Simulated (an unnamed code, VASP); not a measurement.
## Au: VASP beside the unnamed code

INCAR

```
SYSTEM = Au
PREC = Accurate
ENCUT = 520
EDIFF = 1E-7
ISMEAR = 0
SIGMA = 0.15
LREAL = .FALSE.
LASPH = .TRUE.
NELM = 80
ALGO = Normal
ISIF = 2
LWAVE = .FALSE.
LCHARG = .FALSE.
GGA = PS
NBANDS = 18
```

Contents of KPOINTS:

```
Automatic mesh
0
G
  18 18 10
  0 0 0
```

POSCAR

```
Au
1.0
    2.7549984899      0.0000000000      0.0000000000
   -1.3774992450      2.3858986797      0.0000000000
    0.0000000000      0.0000000000      4.6360000000
Au
2
Direct
    0.3333333333      0.6666666667      0.7500000000
    0.6666666667      0.3333333333      0.2500000000
```

Input for the unnamed code:

```yaml
crystal:
  lattice:
    - [2.7549984899, 0.0, 0.0]
    - [-1.377499245, 2.3858986797, 0.0]
    - [0.0, 0.0, 4.636]
  atoms:
    - { symbol: Au, position: [0.3333333333, 0.6666666667, 0.75] }
    - { symbol: Au, position: [0.6666666667, 0.3333333333, 0.25] }
basis:
  ecutwfc: 420
kpoints:
  mp_grid: { grid: [18, 18, 10] }
hamiltonian:
  xc: pbesol
scf:
  occupations: { method: gaussian, width: 0.15 }
output:
  forces: true
  stress: true
  eigenvalues: true
```

Change from the starting cell: strain -0.050 along x and y, -0.050 along z, atoms carried along.

Alike in both runs: task single point; functional PBEsol; k mesh 18 × 18 × 10; occupations gaussian, width 0.15 eV; no spin polarisation.

```csv
,VASP,unnamed code
version,VASP 6.6.1,unnamed code
potentials or method,"VASP PAW PBE potentials, release 64 (Au)","scalar-relativistic, plane waves, PAW"
plane-wave cutoff (eV),520,420
valence electrons in the cell,22,38
```

```tsv
	VASP	unnamed code	unnamed code less VASP
gap on the k mesh at the Fermi level (eV)	none	none	-
pressure (GPa)	26.1	26.5	+0.38
traceless stress, the component that is largest in VASP (GPa)	-1.23	-1.22	+0.009
```

VASP's potentials were made for PBE, not for PBEsol. A gap of «none» marks a metal or a gap that the smearing closes. With one functional, cell and mesh, what is left measures potentials, basis and numerics. VASP's potentials hold 22 valence electrons a cell and the unnamed code's 38, so a difference there can come from the potentials and not from the codes.

Spin-orbit coupling is off throughout.

Run times:

- unnamed code: 7.7 s of wall time on 1 thread of an Arm Neoverse V1, started by `dft run input.yaml --threads 1 --pin off --max-ram 2560MiB --backend cpu --events-out ev --progress --plain --runs-dir out`.

Each run was timed once on a host shared with other jobs, which can slow it. A time includes anything else that the run computed. The unnamed code was a development build. These times show the scale of the cost.
